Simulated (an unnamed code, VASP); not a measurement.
**One calculation of MoSeS, two programs**

```
S Mo Se
1.0
     3.18543    0.00000    0.00000
    -1.59271    2.75866    0.00000
     0.00000    0.00000   24.54000
S Mo Se
1 1 1
Direct
  0.33333 0.66667 0.55637
  0.66667 0.33333 0.61861
  0.33333 0.66667 0.68790
```

Alike in both runs: task single point; functional PBEsol; dispersion D4; k mesh 12 × 12 × 1; occupations gaussian, width 0.04 eV; no spin polarisation.

|  | VASP | unnamed code |
| --- | --- | --- |
| version | VASP 6.6.1 | unnamed code |
| potentials or method | VASP PAW PBE potentials, release 64 (S, Mo_sv, Se), cutoff 400 eV | scalar-relativistic, plane waves, PAW |
| valence electrons in the cell | 26 | 36 |

|  | VASP | unnamed code | unnamed code less VASP |
| --- | --- | --- | --- |
| gap on the k mesh at the Fermi level (eV) | 1.74 | 1.74 | -0.003 |
| least direct gap on the mesh (eV) | 1.76 | 1.76 | -0.002 |
| rms of the force components (eV/Å) | 0.027 | 0.006 | -0.0207 |

VASP's potentials were made for PBE, not for PBEsol, and the unnamed code warns of the same on its side. Atom by atom the forces differ by 0.022 eV/Å (rms over components). VASP's potentials hold 26 valence electrons a cell and the unnamed code's 36, so a difference there can come from the potentials and not from the codes. The unnamed code's warnings: xc potential rough in thin density.

How long it took:

- unnamed code: 7.3 s of wall time on 2 threads of an Intel Xeon Platinum 8259CL (Skylake/Cascade Lake), started by `dft run input.yaml --threads 2 --pin off --max-ram 5120MiB --backend cpu --events-out ev --progress --plain --runs-dir out`.

Each run was timed once on a host shared with other jobs, which can slow it. A time includes anything else that the run computed. The unnamed code was a development build. These times show the scale of the cost.
